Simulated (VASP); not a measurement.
# Ga3B2As (P6/mmm) in VASP: single point with PBE

Aim: the single point of Ga3B2As with PBE.

All numbers are computed with VASP 6.6.1; they aren't measurements. Logs are shortened: lines on timing, memory, paths and dates and some standing lists are left out, and cuts for length are marked.

### 1 The cell of the first run

The structure is hexagonal, space group P6/mmm (No. 191). The conventional cell has a = 6.979 Å, b = 6.979 Å, c = 2.624 Å, α = 90.00°, β = 90.00°, γ = 120.00°. Within 2.7 Å of Ga (site symmetry mmm) lie 2 B at 2.01 Å and 2 Ga at 2.62 Å. Within 2.7 Å of B (site symmetry -6m2) lie 3 Ga at 2.01 Å and 2 B at 2.62 Å. As (site symmetry 6/mmm) has 2 As at 2.62 Å within 3.5 Å.

The cell was generated, and may not be a known phase.

### 2 Single point, PBE

File INCAR:

```
PREC = Accurate ; ENCUT = 500
EDIFF = 1E-6 ; ISMEAR = 0
SIGMA = 0.2 ; LREAL = False
LASPH = True ; NELM = 120
ALGO = Normal ; ISIF = 2
LWAVE = False ; LCHARG = True
GGA = PE ; LELF = True
LVHAR = True ; NBANDS = 34
GGA_COMPAT = False
```

File KPOINTS:

```
regular mesh
0
Gamma
  4 4 4
```

File POSCAR:

```
Ga3B2As
1.0
    6.9790957153      0.0000000000      0.0000000000
   -3.4895478577      6.0440741849      0.0000000000
    0.0000000000      0.0000000000      2.6237412864
Ga B As
3 2 1
Direct
    0.5000000000      0.0000000000      0.5000000000
    0.0000000000      0.5000000000      0.5000000000
    0.5000000000      0.5000000000      0.5000000000
    0.3333333333      0.6666666667      0.5000000000
    0.6666666667      0.3333333333      0.5000000000
    0.0000000000      0.0000000000      0.0000000000
```

Potentials or basis: VASP PAW PBE potentials, release 64 (Ga_d, B, As).

On the command line:

```
$ cat potpaw_PBE.64/Ga_d/POTCAR potpaw_PBE.64/B/POTCAR potpaw_PBE.64/As/POTCAR > POTCAR
$ mpirun -np 1 vasp_std > vasp.out
```

OUTCAR:

```text
PREC = Accurate
   ENCUT = 500
   EDIFF = 1E-6
   ISMEAR = 0
   LREAL = False
   LASPH = True
   NELM = 120
   ISIF = 2
   GGA = PE

 ion  position               nearest neighbor table
   1  0.500  0.000  0.500-   4 2.01   5 2.01
   2  0.000  0.500  0.500-   4 2.01   5 2.01
   3  0.500  0.500  0.500-   4 2.01   5 2.01
   4  0.333  0.667  0.500-   2 2.01   1 2.01   3 2.01
   5  0.667  0.333  0.500-   2 2.01   1 2.01   3 2.01
   6  0.000  0.000  0.000-

  LATTYP: Found a hexagonal cell.
 ALAT       =     6.9790957153
 C/A-ratio  =     0.3759428719

  Lattice vectors:

 A1 = (   6.9790957153,   0.0000000000,   0.0000000000)
 A2 = (  -3.4895478577,   6.0440741849,   0.0000000000)
 A3 = (   0.0000000000,   0.0000000000,   2.6237412864)

Analysis of symmetry for initial positions (statically):
=====================================================================
 Subroutine PRICEL returns:
 Original cell was already a primitive cell.

 Routine SETGRP: Setting up the symmetry group for a
 hexagonal supercell.

 Subroutine GETGRP returns: Found 24 space group operations
 (whereof 24 operations were pure point group operations)
 out of a pool of 24 trial point group operations.

The static configuration has the point symmetry D_6h.

Analysis of symmetry for dynamics (positions and initial velocities):
=====================================================================
 Subroutine PRICEL returns:
 Original cell was already a primitive cell.

 Routine SETGRP: Setting up the symmetry group for a
 hexagonal supercell.

 Subroutine GETGRP returns: Found 24 space group operations
 (whereof 24 operations were pure point group operations)
 out of a pool of 24 trial point group operations.

The dynamic configuration has the point symmetry D_6h.

 Subroutine INISYM returns: Found 24 space group operations
 (whereof 24 operations are pure point group operations),
 and found     1 'primitive' translations

----------------------------------------------------------------------------------------

                                     Primitive cell

  volume of cell :     110.6751

  direct lattice vectors                    reciprocal lattice vectors
     6.979095715  0.000000000  0.000000000     0.143285039  0.082725656  0.000000000
    -3.489547858  6.044074185  0.000000000     0.000000000  0.165451311  0.000000000
     0.000000000  0.000000000  2.623741286     0.000000000  0.000000000  0.381135139

  length of vectors
     6.979095715  6.979095715  2.623741286     0.165451311  0.165451311  0.381135139

  position of ions in fractional coordinates (direct lattice)
     0.500000000  0.000000000  0.500000000
     1.000000000  0.500000000  0.500000000
     0.500000000  0.500000000  0.500000000
     0.333333333  0.666666667  0.500000000
     0.666666667  0.333333333  0.500000000
     0.000000000  0.000000000  0.000000000

  ion indices of the primitive-cell ions
   primitive index   ion index
                 1           1
                 2           2
                 3           3
                 4           4
                 5           5
                 6           6

----------------------------------------------------------------------------------------

 KPOINTS: regular mesh

Automatic generation of k-mesh.
 Grid dimensions read from file:
 generate k-points for:    4    4    4

 Generating k-lattice:

  Cartesian coordinates                     Fractional coordinates (reciprocal lattice)
     0.035821260  0.020681414  0.000000000     0.250000000 -0.000000000  0.000000000
     0.000000000  0.041362828  0.000000000     0.000000000  0.250000000  0.000000000
     0.000000000  0.000000000  0.095283785     0.000000000  0.000000000  0.250000000

  Length of vectors
     0.041362828  0.041362828  0.095283785

  Shift w.r.t. Gamma in fractional coordinates (k-lattice)
     0.000000000  0.000000000  0.000000000

 Subroutine IBZKPT returns following result:
 ===========================================

 Found     12 irreducible k-points:

 Following reciprocal coordinates:
            Coordinates               Weight
  0.000000  0.000000  0.000000      1.000000
  0.250000  0.000000  0.000000      6.000000
  0.500000  0.000000  0.000000      3.000000
  0.250000  0.250000  0.000000      6.000000
  0.000000  0.000000  0.250000      2.000000
  0.250000  0.000000  0.250000     12.000000
  0.500000  0.000000  0.250000      6.000000
  0.250000  0.250000  0.250000     12.000000
  0.000000  0.000000  0.500000      1.000000
  0.250000  0.000000  0.500000      6.000000
  0.500000  0.000000  0.500000      3.000000
  0.250000  0.250000  0.500000      6.000000
   k-points           NKPTS =     12   k-points in BZ     NKDIM =     12   number of bands    NBANDS=     34
   number of dos      NEDOS =    301   number of ions     NIONS =      6
   total plane-waves  NPLWV =  58320
   dimension x,y,z NGX =    54 NGY =   54 NGZ =   20
   dimension x,y,z NGXF=   108 NGYF=  108 NGZF=   40
   ions per type =               3   2   1
   NGX,Y,Z   is equivalent  to a cutoff of  12.86, 12.86, 12.67 a.u.
   NGXF,Y,Z  is equivalent  to a cutoff of  25.73, 25.73, 25.34 a.u.
 SYSTEM =  unknown system
   PREC   = accura    normal or accurate (medium, high low for compatibility)
   ISTART =      0    job   : 0-new  1-cont  2-samecut
   ICHARG =      2    charge: 1-file 2-atom 10-const
   ISPIN  =      1    spin polarized calculation?
   LNONCOLLINEAR =      F non collinear calculations
   LSORBIT =      F    spin-orbit coupling
   LASPH  =      T    aspherical Exc in radial PAW
   ENCUT  =  500.0 eV  36.75 Ry    6.06 a.u.  12.72 12.72  4.78*2*pi/ulx,y,z
   NELM   =    120;   NELMIN=  2; NELMDL= -5     # of ELM steps
   EDIFF  = 0.1E-05   stopping-criterion for ELM
   LREAL  =      F    real-space projection
   EDIFFG = 0.1E-04   stopping-criterion for IOM
   NSW    =      0    number of steps for IOM
   IBRION =     -1    ionic relax: 0-MD 1-quasi-New 2-CG
   NFREE  =      0    steps in history (QN), initial steepest desc. (CG)
   ISIF   =      2    stress and relaxation
   ISYM   =      2    0-nonsym 1-usesym 2-fastsym
   POTIM  = 0.5000    time-step for ionic-motion
   TEBEG  =    0.0;   TEEND  =   0.0 temperature during run
   PSTRESS=    0.0 pullay stress
   NELECT =      50.0000    total number of electrons
   NUPDOWN=      -1.0000    fix difference up-down
   EMIN   =  10.00;   EMAX   =-10.00  energy-range for DOS
   EFERMI =   0.00;   METHOD = LEGACY
   ISMEAR =     0;   SIGMA  =   0.20  broadening in eV -4-tet -1-fermi 0-gaus
   EFERMI_NEDOS =   21; number of points for ismear=-14 and -15
   IALGO  =     38    algorithm
   IMIX   =      4    mixing-type and parameters
     AMIX     =   0.40;   BMIX     =  1.00
     AMIX_MAG =   1.60;   BMIX_MAG =  1.00
  volume/ion in A,a.u.               =      18.45       124.48
  Fermi-wavevector in a.u.,A,eV,Ry     =   1.256169  2.373816 21.469468  1.577961
  Thomas-Fermi vector in A             =   2.389890
   LORBIT       =      0    0 simple, 1 ext, 2 COOP (PROOUT), +10 PAW based schemes
   GGA     = PE    functional components
   LHFCALC =     F    Hartree Fock is set to
   AEXX    =    0.0000 exact exchange contribution
   IVDW    =     0    specifies the selected vdW correction
   LEPSILON=     F    determine dielectric tensor
   LRPA    =     F    only Hartree local field effects (RPA)
 non-spin polarized calculation
 Gauss-broadening in eV      SIGMA  =   0.20
  energy-cutoff  :      500.00
  volume of cell :      110.68
 maximum number of plane-waves:      2824
 NGX is ok and might be reduce to    54

 number of electron      50.0000005 magnetization

 Free energy of the ion-electron system (eV)
  ---------------------------------------------------
  ext. energy  EPLUGINS =         0.00000000
  ---------------------------------------------------
  free energy    TOTEN  =       -21.91834380 eV

  energy without entropy =      -21.86842260  energy(sigma->0) =      -21.89338320

 E-fermi :   4.1413     XC(G=0):  -9.9449

 val. band max:        4.1067050156   @ k =   0.2500   0.2500   0.5000
 cond. band min:       4.2554760046   @ k =   0.5000   0.0000   0.2500
 fundamental gap:      0.1487709890
 Fermi energy:         4.1412798553

 k-point     1 :       0.0000    0.0000    0.0000
  band No.  band energies     occupation
      1     -11.4140      2.00000
      2     -11.3843      2.00000
      3     -11.3843      2.00000
      4     -11.2822      2.00000
      5     -11.1302      2.00000
      6     -11.1302      2.00000
[... 26 lines left out ...]
     33      10.1571      0.00000
     34      10.1571      0.00000

 k-point     2 :       0.2500    0.0000    0.0000
  band No.  band energies     occupation
      1     -11.4075      2.00000
      2     -11.3863      2.00000
      3     -11.3839      2.00000
      4     -11.2621      2.00000
      5     -11.1433      2.00000
      6     -11.1220      2.00000
[... 26 lines left out ...]
     33      10.3205      0.00000
     34      11.3064      0.00000

 k-point     3 :       0.5000    0.0000    0.0000
  band No.  band energies     occupation
      1     -11.3998      2.00000
      2     -11.3900      2.00000
      3     -11.3835      2.00000
      4     -11.2301      2.00000
      5     -11.1685      2.00000
      6     -11.1133      2.00000
[... 26 lines left out ...]
     33      11.2867      0.00000
     34      11.5046      0.00000
[... 260 lines left out ...]
 k-point    11 :       0.5000    0.0000    0.5000
  band No.  band energies     occupation
      1     -11.2154      2.00000
      2     -11.2079      2.00000
      3     -11.2019      2.00000
      4     -11.1534      2.00000
      5     -11.1268      2.00000
      6     -11.1079      2.00000
[... 26 lines left out ...]
     33       8.8290      0.00000
     34       9.6858      0.00000

 k-point    12 :       0.2500    0.2500    0.5000
  band No.  band energies     occupation
      1     -11.2150      2.00000
      2     -11.2084      2.00000
      3     -11.2017      2.00000
      4     -11.1511      2.00000
      5     -11.1271      2.00000
      6     -11.1120      2.00000
[... 26 lines left out ...]
     33       9.0401      0.00000
     34       9.3900      0.00000

------------------------ aborting loop because EDIFF is reached ----------------------------------------

  FORCE on cell =-STRESS in cart. coord.  units (eV):
  Direction    XX          YY          ZZ          XY          YZ          ZX
  --------------------------------------------------------------------------------------
  -------------------------------------------------------------------------------------
  Total        0.1643517      0.1643517      0.0839408     -0.0000000     -0.0000000     -0.0000000
  in kB        2.3792217      2.3792217      1.2151613     -0.0000000     -0.0000000     -0.0000000
  external PRESSURE =       1.9912016 kB  Pullay stress =       0.0000000 kB

 VOLUME and BASIS-vectors are now :
 -----------------------------------------------------------------------------
  energy-cutoff  :      500.00
  volume of cell :      110.68
      direct lattice vectors                 reciprocal lattice vectors
     6.979095715  0.000000000  0.000000000     0.143285039  0.082725656  0.000000000
    -3.489547858  6.044074185  0.000000000     0.000000000  0.165451311  0.000000000
     0.000000000  0.000000000  2.623741286     0.000000000  0.000000000  0.381135139

 POSITION                                       TOTAL-FORCE (eV/Angst)
 -----------------------------------------------------------------------------------
      3.48955      0.00000      1.31187        -0.000000      0.000000      0.000000
     -1.74477      3.02204      1.31187        -0.000000      0.000000      0.000000
      1.74477      3.02204      1.31187        -0.000000      0.000000      0.000000
     -0.00000      4.02938      1.31187         0.000000     -0.000000      0.000000
      3.48955      2.01469      1.31187        -0.000000      0.000000      0.000000
      0.00000      0.00000      0.00000        -0.000000      0.000000      0.000000
 -----------------------------------------------------------------------------------
    total drift:                                0.000000      0.000000      0.000000

  FREE ENERGIE OF THE ION-ELECTRON SYSTEM (eV)
  ---------------------------------------------------
  free  energy   TOTEN  =       -21.9183437953 eV

  energy  without entropy=      -21.8684226027  energy(sigma->0) =      -21.89338320
```

Run time: 48 s. Hardware: 1 thread of Intel Xeon (Emerald Rapids), shared host; peak memory 0.24 GiB.

Results:

```
Free energy            : -21.9183 eV
Pressure               : 0.2 GPa
Band gap on the k mesh : zero (bands 25 and 26 overlap by 2.29 eV)
```

Caveat: the k points lie up to 0.60 Å⁻¹ apart, too coarse for converged energies and pressures of a metal.

The gap in the log of VASP goes by the Fermi energy; the results here count the filled bands.